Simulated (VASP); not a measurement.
# BeS2 (P3m1) in VASP: notebook

Runs on BeS2. Level: PBE. Tasks: relaxation of cell and atoms, single point.

All numbers are computed with VASP 6.6.1; they aren't measurements. Logs are shortened: lines on timing, memory, paths and dates and some standing lists are left out, and cuts for length are marked.

### Step 1. The cell of the first run

The structure is trigonal, space group P3m1 (No. 156). The conventional cell has a = 3.695 Å, b = 3.695 Å, c = 5.150 Å, α = 90.00°, β = 90.00°, γ = 120.00°. Be (site symmetry 3m) has 4 S at 2.08 to 2.15 Å within 2.8 Å. Within 2.8 Å of S (site symmetry 3m) lie 1 Be at 2.08 Å. Within 2.9 Å of S (site symmetry 3m) lie 3 Be at 2.15 Å.

The cell was generated, and may not be a known phase.

### Step 2. Relaxation of cell and atoms, PBE

INCAR reads:

```
SYSTEM = BeS2
ALGO = Normal ; EDIFF = 1E-7
EDIFFG = -0.08 ; ENCUT = 600
GGA = PE ; GGA_COMPAT = .False.
IBRION = 2 ; ISIF = 3
ISMEAR = 0 ; LASPH = .True.
LCHARG = .False. ; LREAL = .False.
LWAVE = .False. ; NELM = 120
NELMIN = 4 ; NSW = 36
PREC = Accurate ; SIGMA = 0.2
```

KPOINTS reads:

```
k-points
0
Gamma
  6 6 4
  0 0 0
```

POSCAR reads:

```
BeS2
1.0
    3.6949740900      0.0000000000      0.0000000000
   -1.8474870400      3.1999414300      0.0000000000
    0.0000000000      0.0000000000      5.1499774000
Be S
1 2
Direct
    0.0000000000      0.0000000000      0.3918199300
    0.0000000000      0.0000000000      0.9870256100
    0.3333333300      0.6666666700      0.4503296300
```

Potentials or basis: VASP PAW PBE potentials, release 64 (Be, S).

Launch:

```console
$ cat potpaw_PBE.64/Be/POTCAR potpaw_PBE.64/S/POTCAR > POTCAR
$ mpirun -np 1 vasp_std > vasp.out
```

OUTCAR:

```text
SYSTEM = BeS2
   EDIFF = 1E-7
   EDIFFG = -0.08
   ENCUT = 600
   GGA = PE
   IBRION = 2
   ISIF = 3
   ISMEAR = 0
   LASPH = .True.
   LREAL = .False.
   NELM = 120
   NELMIN = 4
   NSW = 36
   PREC = Accurate

 ion  position               nearest neighbor table
   1  0.000  0.000  0.392-   2 2.08   3 2.15   3 2.15   3 2.15
   2  0.000  0.000  0.987-   1 2.08
   3  0.333  0.667  0.450-   1 2.15   1 2.15   1 2.15

  LATTYP: Found a hexagonal cell.
 ALAT       =     3.6949740900
 C/A-ratio  =     1.3937790292

  Lattice vectors:

 A1 = (   3.6949740900,   0.0000000000,   0.0000000000)
 A2 = (  -1.8474870400,   3.1999414300,   0.0000000000)
 A3 = (   0.0000000000,   0.0000000000,   5.1499774000)

Analysis of symmetry for initial positions (statically):
=====================================================================
 Subroutine PRICEL returns:
 Original cell was already a primitive cell.

 Routine SETGRP: Setting up the symmetry group for a
 hexagonal supercell.

 Subroutine GETGRP returns: Found  6 space group operations
 (whereof  6 operations were pure point group operations)
 out of a pool of 24 trial point group operations.

The static configuration has the point symmetry C_3v.

Analysis of symmetry for dynamics (positions and initial velocities):
=====================================================================
 Subroutine PRICEL returns:
 Original cell was already a primitive cell.

 Routine SETGRP: Setting up the symmetry group for a
 hexagonal supercell.

 Subroutine GETGRP returns: Found  6 space group operations
 (whereof  6 operations were pure point group operations)
 out of a pool of 24 trial point group operations.

The dynamic configuration has the point symmetry C_3v.

 Subroutine INISYM returns: Found  6 space group operations
 (whereof  6 operations are pure point group operations),
 and found     1 'primitive' translations

----------------------------------------------------------------------------------------

                                     Primitive cell

  volume of cell :      60.8918

  direct lattice vectors                    reciprocal lattice vectors
     3.694974090  0.000000000  0.000000000     0.270637892  0.156252859  0.000000000
    -1.847487040  3.199941430  0.000000000     0.000000000  0.312505720  0.000000000
     0.000000000  0.000000000  5.149977400     0.000000000  0.000000000  0.194175609

  length of vectors
     3.694974090  3.694974089  5.149977400     0.312505720  0.312505720  0.194175609

[... 106 lines left out ...]
   GGA     = PE    functional components
   LHFCALC =     F    Hartree Fock is set to
   AEXX    =    0.0000 exact exchange contribution
   IVDW    =     0    specifies the selected vdW correction
   LEPSILON=     F    determine dielectric tensor
   LRPA    =     F    only Hartree local field effects (RPA)
 conjugate gradient relaxation of ions
 non-spin polarized calculation
 Gauss-broadening in eV      SIGMA  =   0.20
  energy-cutoff  :      600.00
  volume of cell :       60.89
 maximum number of plane-waves:      2079
 NGX is ok and might be reduce to    30

--------------------------------------- Ionic step        1  -------------------------------------------

 number of electron      13.9999998 magnetization

 Free energy of the ion-electron system (eV)
  ---------------------------------------------------
  ext. energy  EPLUGINS =         0.00000000
  ---------------------------------------------------
  free energy    TOTEN  =       -11.66274001 eV

  energy without entropy =      -11.58277978  energy(sigma->0) =      -11.62275990

------------------------ aborting loop because EDIFF is reached ----------------------------------------

  FORCE on cell =-STRESS in cart. coord.  units (eV):
  Direction    XX          YY          ZZ          XY          YZ          ZX
  --------------------------------------------------------------------------------------
  -------------------------------------------------------------------------------------
  Total       -2.8390166     -2.8390166     -0.9128328     -0.0000000      0.0000000     -0.0000000
  in kB      -74.6998554    -74.6998555    -24.0183441     -0.0000001      0.0000000     -0.0000000
  external PRESSURE =     -57.8060183 kB  Pullay stress =       0.0000000 kB
[... 24 lines left out ...]
--------------------------------------- Ionic step        2  -------------------------------------------

 number of electron      13.9999999 magnetization

 E-fermi :   3.1472     XC(G=0):  -9.2538

 val. band max:        3.1456201969   @ k =   0.1667   0.1667   0.0000
 cond. band min:       3.1582180489   @ k =   0.0000   0.3333   0.2500
 fundamental gap:      0.0125978520
 Fermi energy:         3.1471964210

 k-point     1 :       0.0000    0.0000    0.0000
  band No.  band energies     occupation
      1     -10.7828      2.00000
      2      -8.1923      2.00000
      3      -1.8566      2.00000
      4       1.2143      2.00000
      5       1.2143      2.00000
      6       3.7227      0.00005
      7       3.7227      0.00005
      8       4.1202      0.00000
      9       7.9343      0.00000
     10       8.8097      0.00000
     11       8.8097      0.00000
[... 387 lines left out ...]
  FREE ENERGIE OF THE ION-ELECTRON SYSTEM (eV)
  ---------------------------------------------------
  free  energy   TOTEN  =       -11.8742683317 eV

  energy  without entropy=      -11.8072356820  energy(sigma->0) =      -11.84075201

[... ionic steps 4 to 8 ...]

--------------------------------------- Ionic step        9  -------------------------------------------

 number of electron      14.0000000 magnetization

------------------------ aborting loop because EDIFF is reached ----------------------------------------
[... 69 lines left out ...]
--------------------------------------- Ionic step       11  -------------------------------------------

 number of electron      13.9999999 magnetization

 Free energy of the ion-electron system (eV)
  ---------------------------------------------------
  ext. energy  EPLUGINS =         0.00000000
  ---------------------------------------------------
  free energy    TOTEN  =       -12.02175054 eV

  energy without entropy =      -11.95906517  energy(sigma->0) =      -11.99040786

 E-fermi :   3.1286     XC(G=0):  -9.4525

 val. band max:        3.1253194906   @ k =   0.1667   0.0000   0.5000
 cond. band min:       3.1537259911   @ k =   0.5000   0.0000   0.5000
 fundamental gap:      0.0284065005
 Fermi energy:         3.1286020816

 k-point     1 :       0.0000    0.0000    0.0000
  band No.  band energies     occupation
      1     -10.4444      2.00000
      2      -8.6334      2.00000
      3      -1.7950      2.00000
      4       2.6326      1.99955
      5       2.6326      1.99955
      6       4.0387      0.00000
      7       4.2370      0.00000
      8       4.2370      0.00000
      9       9.7287      0.00000
     10       9.9316      0.00000
     11       9.9316      0.00000
[... 350 lines left out ...]
  FREE ENERGIE OF THE ION-ELECTRON SYSTEM (eV)
  ---------------------------------------------------
  free  energy   TOTEN  =       -12.0217505393 eV

  energy  without entropy=      -11.9590651748  energy(sigma->0) =      -11.99040786

 reached required accuracy - stopping structural energy minimisation
```

It took 2.2 min on 1 thread of Intel Xeon 8481C, shared host; peak memory 0.2 GiB.

Results:

```yaml
Free_energy: -12.0218 eV
Relaxed_volume: 17.49 Å³/atom
Relaxed_cell: a = 3.325 Å, b = 3.325 Å, c = 5.479 Å, α = 90.00°, β = 90.00°, γ = 120.00°
Space_group_after_relaxing_to_0.1_Å: P3m1 (No. 156)
Energy_gained_by_relaxing: 119.7 meV/atom
Ionic_steps: 11
Pressure_after_relaxing: 0.6 GPa
Largest_force_after_relaxing: 0.077 eV/Å
Band_gap_on_the_k_mesh: zero (bands 7 and 8 overlap by 2.39 eV)
```

Forces in eV/Å, atoms in the order of the input:
```
Be   0.000  0.000 -0.077
S    0.000  0.000  0.068
S    0.000  0.000  0.009
```

Stress tensor (GPa, compression positive):
```
0.67 0.00 0.00
0.00 0.67 0.00
0.00 0.00 0.57
```

Step by step:
| step | energy change (eV) | largest force (eV/Å) | pressure (GPa) | volume (Å³) |
| --- | --- | --- | --- | --- |
| 1 | 0.0000 | 0.4316 | -5.78 | 60.89 |
| 2 | -0.1959 | 0.6443 | -0.89 | 54.64 |
| 3 | -0.2115 | 0.7426 | 1.26 | 52.75 |
| 4 | -0.2746 | 0.5452 | 0.88 | 52.39 |
| 5 | -0.2965 | 0.7355 | 0.77 | 51.97 |
| 6 | -0.3367 | 0.3782 | -0.53 | 52.57 |
| 7 | -0.3411 | 0.3550 | -1.05 | 52.82 |
| 8 | -0.3490 | 0.1026 | 0.67 | 51.72 |
| 9 | -0.3497 | 0.0998 | 0.28 | 51.95 |
| 10 | -0.3531 | 0.0738 | 0.35 | 52.08 |
| 11 | -0.3590 | 0.0769 | 0.64 | 52.46 |

Final structure:
```
Be S
1.0
     3.32513    0.00000    0.00000
    -1.66256    2.87964    0.00000
     0.00000    0.00000    5.47921
Be S
1 2
Direct
  0.00000 0.00000 0.36207
  0.00000 0.00000 0.98614
  0.33333 0.66667 0.48096
```

Levels at points of the mesh, in eV from the Fermi level:
```tsv
k point	band 3	band 4	band 5	band 6	band 7	band 8	band 9	band 10	band 11
(0.00, 0.00, 0.00)	-4.92	-0.50	-0.50	0.91	1.11	1.11	6.60	6.80	6.80
(0.50, 0.00, 0.00)	-5.09	-3.00	-2.73	-2.11	-0.98	0.35	5.03	7.17	8.48
(0.00, 0.00, 0.50)	-2.89	-1.79	-0.39	-0.39	0.97	0.97	6.69	6.69	6.71
(0.50, 0.00, 0.50)	-5.44	-3.81	-1.96	-1.38	-0.26	0.03	4.76	6.53	7.84
```

Caveat: the relaxation stopped at a loose force limit of 0.08 eV/Å, so its end isn't a converged minimum.

### Step 3. Single point, PBE

This run uses another cell than the first one, of 17.95 Å³/atom.

INCAR reads:

```
SYSTEM = BeS2
  ALGO = Normal
  EDIFF = 1E-6
  ENCUT = 600
  GGA = PE
  GGA_COMPAT = .False.
  ISIF = 2
  ISMEAR = 0
  LASPH = .True.
  LCHARG = .False.
  LREAL = .False.
  LWAVE = .False.
  NBANDS = 14
  NELM = 120
  PREC = Accurate
  SIGMA = 0.2
```

KPOINTS is that of step 2.

POSCAR reads:

```
BeS2
1.0
    3.3334156794     -0.0000000026      0.0000000000
   -1.6667078374      2.8868226610      0.0000000000
    0.0000000000      0.0000000000      5.5964011820
Be S
1 2
Direct
    0.0000000000      0.0000000000      0.3598011733
    0.0000000000      0.0000000000      0.9924486834
    0.3333333333      0.6666666667      0.4769253133
```

Potentials or basis: VASP PAW PBE potentials, release 64 (Be, S).

Launch:

```console
$ cat potpaw_PBE.64/Be/POTCAR potpaw_PBE.64/S/POTCAR > POTCAR
$ mpirun -np 1 vasp_std > vasp.out
```

Run time: 21 s. Hardware: 1 thread of Intel Xeon (Emerald Rapids), shared host; peak memory 0.18 GiB.

Results (log left out):

| Item | Value |
| --- | --- |
| Free energy | -12.0261 eV |
| Pressure | 0.0 GPa |
| Largest force | 0.013 eV/Å |
| Band gap on the k mesh | zero (bands 7 and 8 overlap by 2.21 eV) |

Forces on the atoms (eV/Å):
```
Be   0.000  0.000 -0.013
S    0.000  0.000  0.012
S    0.000  0.000  0.001
```

Stress tensor (GPa, compression positive):
```
-0.09  0.00  0.00
 0.00 -0.09  0.00
 0.00  0.00  0.11
```

Levels at points of the mesh, in eV from the Fermi level:
| k point | band 3 | band 4 | band 5 | band 6 | band 7 | band 8 | band 9 | band 10 | band 11 | band 12 |
| --- | --- | --- | --- | --- | --- | --- | --- | --- | --- | --- |
| (0.00, 0.00, 0.00) | -4.74 | -0.42 | -0.42 | 0.78 | 1.10 | 1.10 | 6.67 | 6.86 | 6.86 | 7.78 |
| (0.50, 0.00, 0.00) | -5.00 | -3.00 | -2.58 | -2.01 | -0.87 | 0.34 | 5.08 | 7.18 | 8.46 | 8.94 |
| (0.00, 0.00, 0.50) | -2.97 | -1.66 | -0.33 | -0.33 | 0.99 | 0.99 | 6.77 | 6.77 | 6.78 | 8.49 |
| (0.50, 0.00, 0.50) | -5.30 | -3.68 | -1.89 | -1.43 | -0.27 | 0.08 | 4.82 | 6.57 | 7.86 | 8.08 |

Caveat: the k points lie up to 0.36 Å⁻¹ apart, too coarse for converged energies and pressures of a metal; this functional lacks dispersion, which binds layers or chains, so the pressure and a relaxed spacing across them are unreliable.

The gap in the log of VASP goes by the Fermi energy; the results here count the filled bands.